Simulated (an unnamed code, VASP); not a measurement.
## C in VASP and in the unnamed code

Contents of INCAR:

```
PREC = Accurate
ENCUT = 600
EDIFF = 1E-6
ISMEAR = 0
SIGMA = 0.1
LREAL = F
LASPH = T
NELM = 60
ALGO = Normal
ISIF = 3
LWAVE = F
LCHARG = F
GGA = PE
IBRION = 2
NSW = 100
EDIFFG = -0.005
```

KPOINTS

```
Automatic mesh
0
Gamma
  21 21 6
```

POSCAR

```
C
1.0
    2.4699988104      0.0000000000      0.0000000000
   -1.2349994052      2.1390817171      0.0000000000
    0.0000000000      0.0000000000      6.7900000000
C
4
Direct
    0.0000000000      0.0000000000      0.0000000000
    0.0000000000      0.0000000000      0.5000000000
    0.3333333333      0.6666666667      0.0050000000
    0.6666666667      0.3333333333      0.5050000000
```

Input for the unnamed code:

```yaml
crystal:
  lattice:
    - [2.4699988104, 0.0, 0.0]
    - [-1.2349994052, 2.1390817171, 0.0]
    - [0.0, 0.0, 6.79]
  atoms:
    - { symbol: C, position: [0.0, 0.0, 0.0] }
    - { symbol: C, position: [0.0, 0.0, 0.5] }
    - { symbol: C, position: [0.3333333333, 0.6666666667, 0.005] }
    - { symbol: C, position: [0.6666666667, 0.3333333333, 0.505] }
basis:
  ecutwfc: 420
kpoints:
  mp_grid: { grid: [21, 21, 6] }
hamiltonian:
  xc: pbe
  pseudopotentials: { kind: paw, paw: { folder: soft_1 } }
scf:
  occupations: { method: gaussian, width: 0.1 }
output:
  forces: true
  stress: true
  eigenvalues: true
relax:
  adjacent_minimum: "off"
  f_tol: 0.005
  max_steps: 80
  cell: { stress_tol: 0.05 }
```

Alike in both runs: task relaxation of cell and atoms; functional PBE; k mesh 21 × 21 × 6; occupations gaussian, width 0.1 eV; no spin polarisation.

|  | VASP | unnamed code |
| --- | --- | --- |
| version | VASP 6.6.1 | unnamed code |
| potentials or method | VASP PAW PBE potentials, release 64 (C) | scalar-relativistic, plane waves, PAW |
| plane-wave cutoff (eV) | 600 | 420 |
| valence electrons in the cell | 16 | 16 |

|  | VASP | unnamed code | unnamed code less VASP |
| --- | --- | --- | --- |
| gap on the k mesh at the Fermi level, each at its own relaxed structure (eV) | none | none | - |
| relaxed volume (Å³/atom) | 10.44 | 11.20 | +0.755 |
| relaxed length of the cell vector where the two differ most in proportion (Å) | 7.926 | 8.503 | +0.5762 |

A gap of «none» marks a metal or a gap that the smearing closes. One of these differences is far larger than is usual between the two programs; its cause wasn't traced.

Noted on VASP's run: the volume moved by over 15 %.

Time and hardware:

|  | VASP | unnamed code |
| --- | --- | --- |
| wall time | not given | 211 s |
| run on | 1 core | 2 threads |
| processor | Intel Xeon Platinum 8259CL (Skylake/Cascade Lake) | Arm Neoverse N1 |
| launch command | `mpirun -np 1 vasp_std > vasp.out` | `dft run input.yaml --threads 2 --pin off --max-ram 6144MiB --backend cpu --events-out ev --progress --plain --runs-dir out` |

Each run was timed once on a shared host, so it is rough. The unnamed code's time covers its whole relaxation, of 21 steps. The unnamed code was a development build.
